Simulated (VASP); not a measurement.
A run of VASP 6.6.1:

File INCAR:

```
SYSTEM = SmSb
PREC = Accurate
ENCUT = 600
EDIFF = 1E-6
ISMEAR = -1
SIGMA = 0.03
LREAL = .FALSE.
LASPH = .TRUE.
NELM = 200
ALGO = Normal
ISIF = 2
LWAVE = .FALSE.
LCHARG = .FALSE.
ISPIN = 2
MAGMOM = 5 0
LORBIT = 11
LMAXMIX = 6
GGA = CA
NBANDS = 22
GGA_COMPAT = .FALSE.
```

File KPOINTS:

```
regular mesh
0
G
  8 8 8
  0 0 0
```

POSCAR

```
SmSb
1.0
    0.0000000000      3.1340000000      3.1340000000
    3.1340000000      0.0000000000      3.1340000000
    3.1340000000      3.1340000000      0.0000000000
Sm Sb
1 1
Direct
    0.5000000000      0.5000000000      0.5000000000
    0.0000000000      0.0000000000      0.0000000000
```

Potentials or basis: VASP PAW PBE potentials, release 64 (Sm, Sb).

Launch:

```console
$ cat potpaw_PBE.64/Sm/POTCAR potpaw_PBE.64/Sb/POTCAR > POTCAR
$ mpirun -np 1 vasp_std > vasp.out
```

Hardware: 1 thread of AMD EPYC 7R43 64-Core Processor (Zen 3), with other jobs on the host.

Question: Estimate the wall time of this run.

Answer: It took 3.4 min on 1 thread of AMD EPYC 7R43 64-Core Processor (Zen 3) (shared host), peak memory 0.22 GiB. Counts: scf iterations 33, k points 29.
